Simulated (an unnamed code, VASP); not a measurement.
# SnO: VASP beside the unnamed code

```
Sn O
1.0
     3.82017    0.00000    0.00000
     0.00000    3.82017    0.00000
     0.00000    0.00000   22.22607
Sn O
4 4
Direct
  0.50000 0.00000 0.20246
  0.00000 0.50000 0.30878
  0.37500 0.87500 0.48965
  0.87500 0.37500 0.59597
  0.00000 0.00000 0.25562
  0.50000 0.50000 0.25562
  0.87500 0.87500 0.54281
  0.37500 0.37500 0.54281
```

Alike in both runs: task single point; functional PBE; dispersion D3(BJ); k mesh 7 × 7 × 1; occupations gaussian, width 0.05 eV; no spin polarisation.

|  | VASP | unnamed code |
| --- | --- | --- |
| version | VASP 6.6.1 | unnamed code |
| potentials or method | VASP PAW PBE potentials, release 64 (Sn_d, O) | scalar-relativistic, plane waves, PAW |
| plane-wave cutoff (eV) | 520 | 420 |
| valence electrons in the cell | 80 | 80 |

The unnamed code gave:

| Quantity | Value |
| --- | --- |
| gap on the k mesh at the Fermi level (eV) | 2.55 |
| least direct gap on the mesh (eV) | 2.59 |
| rms of the force components (eV/Å) | 0.026 |

Task: Estimate VASP's values.

Result: gap on the k mesh at the Fermi level (eV): 2.53; least direct gap on the mesh (eV): 2.55; rms of the force components (eV/Å): 0.056.

Cost of the runs:

- unnamed code: 29 s of wall time on 2 threads of an Arm Neoverse N1, started by `dft run input.yaml --threads 2 --pin off --max-ram 6144MiB --backend cpu --events-out ev --progress --plain --runs-dir out`.

Each time is that of a single run on a shared host, so it is rough. A run may also have computed things that aren't shown. The unnamed code was a development build. These times show the scale of the cost.
